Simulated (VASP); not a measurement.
# CuRuO2 (P1) in VASP: single point with PBE+U

Aim: the single point of CuRuO2 with PBE+U.

Program: VASP 6.6.1. These are calculated values, not measurements. Logs are shortened: lines on timing, memory, paths and dates and some standing lists are left out, and cuts for length are marked.

## 1. The cell of the first run

The typed cell holds 4 atoms: a = 3.196 Å, b = 3.264 Å, c = 5.350 Å, α = 106.38°, β = 106.51°, γ = 60.39°.

## 2. Single point, PBE+U, collinear spin, ferrimagnetic start

Input file POSCAR:

```
CuRuO2
1.0
    1.5907560000      2.7719170000      0.0263290000
   -1.6581850000      2.8108480000      0.0339780000
    0.0104870000     -1.8063440000      5.0355060000
Cu Ru O
1 1 2
Direct
    0.0987100000      0.9101380000      0.0072810000
    0.4911170000      0.4352710000      0.4976640000
    0.0744000000      0.1014350000      0.3114260000
    0.8863790000      0.9196660000      0.6628480000
```

Input file INCAR.step1:

```
PREC = Accurate
ENCUT = 520
EDIFF = 1E-6
ISMEAR = -1
SIGMA = 0.1
LREAL = False
LASPH = True
NELM = 150
ALGO = Normal
ISIF = 2
LWAVE = False
LCHARG = True
ISPIN = 2
MAGMOM = 1 -2 0 0
LMAXMIX = 4
LDAU = True
LDAUTYPE = 2
LDAUL = 2 2 -1
LDAUU = 1.23 1.96 0
LDAUJ = 0 0 0
LDAUPRINT = 1
GGA = PE
NBANDS = 30
```

Input file KPOINTS.step1:

```
Automatic mesh
0
Gamma
  7 6 4
  0.5 0.5 0.5
```

Input file INCAR.step2:

```
PREC = Accurate
ENCUT = 520
EDIFF = 1E-6
ISMEAR = -5
SIGMA = 0.1
LREAL = False
LASPH = True
NELM = 150
ALGO = Normal
ISIF = 2
LWAVE = False
LCHARG = False
ISPIN = 2
MAGMOM = 1 -2 0 0
LORBIT = 10
LMAXMIX = 4
LDAU = True
LDAUTYPE = 2
LDAUL = 2 2 -1
LDAUU = 1.23 1.96 0
LDAUJ = 0 0 0
LDAUPRINT = 1
GGA = PE
NEDOS = 2001
ICHARG = 11
```

Input file KPOINTS.step2:

```
regular mesh
0
Gamma
  11 9 6
```

Potentials or basis: VASP PAW PBE potentials, release 64 (Cu, Ru_pv, O).

Command:

```sh
cat potpaw_PBE.64/Cu/POTCAR potpaw_PBE.64/Ru_pv/POTCAR potpaw_PBE.64/O/POTCAR > POTCAR
cp INCAR.step1 INCAR
cp KPOINTS.step1 KPOINTS
mpirun -np 1 vasp_std > vasp.out
cp INCAR.step2 INCAR
cp KPOINTS.step2 KPOINTS
mpirun -np 1 vasp_std > vasp.out
```

OUTCAR:

```text
PREC = Accurate
   ENCUT = 520
   EDIFF = 1E-6
   ISMEAR = -5
   LREAL = False
   LASPH = True
   NELM = 150
   ISIF = 2
   ISPIN = 2
   LORBIT = 10
   GGA = PE
   ICHARG = 11

 ion  position               nearest neighbor table
   1  0.099  0.910  0.007-   3 1.58   4 1.78   2 3.01   2 3.02   2 3.06
   2  0.491  0.435  0.498-   4 1.82   3 2.01   3 2.02   4 2.04   3 2.26   4 2.33   1 3.01   1 3.02
                             1 3.06
   3  0.074  0.101  0.311-   1 1.58   2 2.01   2 2.02   2 2.26
   4  0.886  0.920  0.663-   1 1.78   2 1.82   2 2.04   2 2.33

  LATTYP: Found a triclinic cell.
 ALAT       =     3.1960478286
 B/A-ratio  =     1.0211607734
 C/A-ratio  =     1.6883835411
 COS(alpha) =     0.0131116187
 COS(beta)  =     0.3106131196
 COS(gamma) =     0.4941642141

  Lattice vectors:

 A1 = (   1.5907560000,   2.7719170000,   0.0263290000)
 A2 = (  -1.6581850000,   2.8108480000,   0.0339780000)
 A3 = (   1.6012430000,   0.9655730000,   5.0618350000)

Analysis of symmetry for initial positions (statically):
=====================================================================
 Subroutine PRICEL returns:
 Original cell was already a primitive cell.

 Routine SETGRP: Setting up the symmetry group for a
 triclinic supercell.

 Subroutine GETGRP returns: Found  1 space group operations
 (whereof  1 operations were pure point group operations)
 out of a pool of  2 trial point group operations.

The static configuration has the point symmetry C_1 .

Analysis of symmetry for dynamics (positions and initial velocities):
=====================================================================
 Subroutine PRICEL returns:
 Original cell was already a primitive cell.

 Routine SETGRP: Setting up the symmetry group for a
 triclinic supercell.

[... 221 lines left out ...]
  o =  0.3494  v =  0.0000  0.0000  0.0000  0.0000  0.0000 -0.4098  0.5125  0.0418  0.5020 -0.5619      0.0000  0.0000  0.0000  0.0000  0.0000  0.0000  0.0000  0.0000  0.0000  0.0000
  o =  0.3517  v = -0.5711 -0.2517  0.1165  0.7369  0.2321  0.0000  0.0000  0.0000  0.0000  0.0000      0.0000  0.0000  0.0000  0.0000  0.0000  0.0000  0.0000  0.0000  0.0000  0.0000
  o =  0.3704  v =  0.0000  0.0000  0.0000  0.0000  0.0000  0.4996  0.4216  0.0104 -0.5746 -0.4924      0.0000  0.0000  0.0000  0.0000  0.0000  0.0000  0.0000  0.0000  0.0000  0.0000
  o =  0.4613  v =  0.4581 -0.1033  0.7014  0.3396 -0.4150  0.0000  0.0000  0.0000  0.0000  0.0000      0.0000  0.0000  0.0000  0.0000  0.0000  0.0000  0.0000  0.0000  0.0000  0.0000
  o =  0.7446  v = -0.6237 -0.2118  0.4316 -0.5195 -0.3314  0.0000  0.0000  0.0000  0.0000  0.0000      0.0000  0.0000  0.0000  0.0000  0.0000  0.0000  0.0000  0.0000  0.0000  0.0000
  o =  0.8151  v =  0.0580 -0.5964 -0.5289  0.1109 -0.5907  0.0000  0.0000  0.0000  0.0000  0.0000      0.0000  0.0000  0.0000  0.0000  0.0000  0.0000  0.0000  0.0000  0.0000  0.0000
  o =  0.8615  v =  0.0000  0.0000  0.0000  0.0000  0.0000  0.1051  0.1412 -0.9751  0.1103  0.0782      0.0000  0.0000  0.0000  0.0000  0.0000  0.0000  0.0000  0.0000  0.0000  0.0000
  o =  0.8912  v =  0.0000  0.0000  0.0000  0.0000  0.0000  0.0382  0.7324  0.1640  0.0082  0.6597      0.0000  0.0000  0.0000  0.0000  0.0000  0.0000  0.0000  0.0000  0.0000  0.0000
  o =  0.9006  v =  0.0000  0.0000  0.0000  0.0000  0.0000  0.7550 -0.0575  0.1432  0.6369 -0.0235      0.0000  0.0000  0.0000  0.0000  0.0000  0.0000  0.0000  0.0000  0.0000  0.0000

 number of electron      37.0000001 magnetization      -0.9566911

 Free energy of the ion-electron system (eV)
  ---------------------------------------------------
  ext. energy  EPLUGINS =         0.00000000
  ---------------------------------------------------
  free energy    TOTEN  =       -21.00294881 eV

  energy without entropy =      -21.00294881  energy(sigma->0) =      -21.00294881

 E-fermi :   7.2036     XC(G=0): -11.7429

 val. band max:        7.2353673779   @ k =   0.2727   0.1111   0.3333
 cond. band min:       7.1608695928   @ k =   0.4545   0.1111   0.3333
 fundamental gap:     -0.0744977851
 Fermi energy:         7.2036448925

 spin component 1

 k-point     1 :       0.0000    0.0000    0.0000
  band No.  band energies     occupation
      1     -35.9276      1.00000
      2     -35.5207      1.00000
      3     -35.4220      1.00000
      4     -14.0314      1.00000
      5     -12.3552      1.00000
      6      -1.9055      1.00000
[... 1241 lines left out ...]
     22      10.9581      0.00000
     23      13.1783      0.00000

 [... further k-points ...]
[... 5 lines left out ...]
  --------------------------------------------------------------------------------------
  -------------------------------------------------------------------------------------
  Total        6.4864993      2.3501494     18.0088129     -1.0330652     -2.2248655     -0.8133198
  in kB      226.7263695     82.1461351    629.4724751    -36.1093274    -77.7670147    -28.4284397
  external PRESSURE =     312.7816599 kB  Pullay stress =       0.0000000 kB

 VOLUME and BASIS-vectors are now :
 -----------------------------------------------------------------------------
  energy-cutoff  :      520.00
  volume of cell :       45.84
      direct lattice vectors                 reciprocal lattice vectors
     1.590756000  2.771917000  0.026329000     0.310127807  0.182169518  0.064702238
    -1.658185000  2.810848000  0.033978000    -0.305549570  0.174748233  0.063322280
     0.010487000 -1.806344000  5.035506000     0.000440196 -0.002131650  0.197824189

 POSITION                                       TOTAL-FORCE (eV/Angst)
 -----------------------------------------------------------------------------------
     -1.35208      2.81872      0.07019         0.647419      0.236500     -6.153167
      0.06471      1.68586      2.53371        -3.828478      3.598897     -1.332014
     -0.04658     -0.07119      1.57359         0.036688     -0.920889      6.829208
     -0.10801      3.84468      3.39236         3.144371     -2.914508      0.655973
 -----------------------------------------------------------------------------------
    total drift:                                0.000921     -0.001473     -0.000394

  FREE ENERGIE OF THE ION-ELECTRON SYSTEM (eV)
  ---------------------------------------------------
  free  energy   TOTEN  =       -21.0029488061 eV

  energy  without entropy=      -21.0029488061  energy(sigma->0) =      -21.00294881

 total charge

# of ion       s       p       d       tot
------------------------------------------
    1        0.544   0.521   9.313  10.378
    2        0.307   6.267   6.008  12.582
    3        1.559   3.540   0.000   5.100
    4        1.557   3.516   0.000   5.073
--------------------------------------------------
tot          3.968  13.844  15.321  33.133

 magnetization (x)

# of ion       s       p       d       tot
------------------------------------------
    1       -0.014  -0.008  -0.073  -0.096
    2       -0.016  -0.009  -0.705  -0.729
    3       -0.002  -0.043   0.000  -0.045
    4       -0.001  -0.089   0.000  -0.090
--------------------------------------------------
tot         -0.034  -0.148  -0.778  -0.960
```

OUTCAR.step1:

```text
PREC = Accurate
   ENCUT = 520
   EDIFF = 1E-6
   ISMEAR = -1
   LREAL = False
   LASPH = True
[... 1908 lines left out ...]
      0.06471      1.68586      2.53371        -3.797485      3.568339     -1.356640
     -0.04658     -0.07119      1.57359        -0.004936     -0.880863      6.814851
     -0.10801      3.84468      3.39236         3.134408     -2.931476      0.679723
 -----------------------------------------------------------------------------------
    total drift:                               -0.000380     -0.000310      0.000454

  FREE ENERGIE OF THE ION-ELECTRON SYSTEM (eV)
  ---------------------------------------------------
  free  energy   TOTEN  =       -21.0289863692 eV

  energy  without entropy=      -20.9725190374  energy(sigma->0) =      -21.00075270
```

OSZICAR.step1:

```text
N       E                     dE             d eps       ncg     rms          rms(c)
DAV:   1     0.366450204432E+03    0.36645E+03   -0.19127E+04 10816   0.163E+03
DAV:   2     0.508253048637E+01   -0.36137E+03   -0.33748E+03 10562   0.416E+02
DAV:   3    -0.239247114425E+02   -0.29007E+02   -0.28077E+02 11740   0.120E+02
[... 16 lines left out ...]
DAV:  20    -0.210289661900E+02   -0.58815E-04   -0.17308E-03 14564   0.148E-01    0.219E-02
DAV:  21    -0.210289791408E+02   -0.12951E-04   -0.11976E-04 13600   0.520E-02    0.119E-02
DAV:  22    -0.210289848030E+02   -0.56622E-05   -0.18637E-04 14174   0.656E-02    0.731E-03
DAV:  23    -0.210289860594E+02   -0.12564E-05   -0.54547E-05 13462   0.281E-02    0.330E-03
DAV:  24    -0.210289863692E+02   -0.30982E-06   -0.99569E-07  5756   0.692E-03
   1 F= -.21028986E+02 E0= -.21000753E+02  d E =-.564673E-01  mag=    -0.9567
```

Run time: 4.8 min. Hardware: 1 thread of AMD EPYC 9R45 (Zen 5), shared host; peak memory 0.54 GiB.

Results:

* Net moment: -0.96 μB per cell
* Site moments: Cu -0.10; Ru -0.73; O -0.04, -0.09 μB
* Valence electrons inside the program's atomic spheres: Cu 10.38; Ru 12.58; O 5.10, 5.07

Eigenvalues of the final occupation matrices:
```
    site  spin  trace               eigenvalues
site 1 d     1   4.63  0.85 0.93 0.95 0.95 0.96
site 1 d     2   4.70  0.87 0.95 0.95 0.96 0.97
site 2 d     1   2.69  0.32 0.35 0.46 0.74 0.81
site 2 d     2   3.37  0.35 0.37 0.86 0.89 0.90
```

Caveat: the k points lie up to 0.37 Å⁻¹ apart; a cell with one magnetic atom can't hold antiferromagnetic order, which such compounds often take.
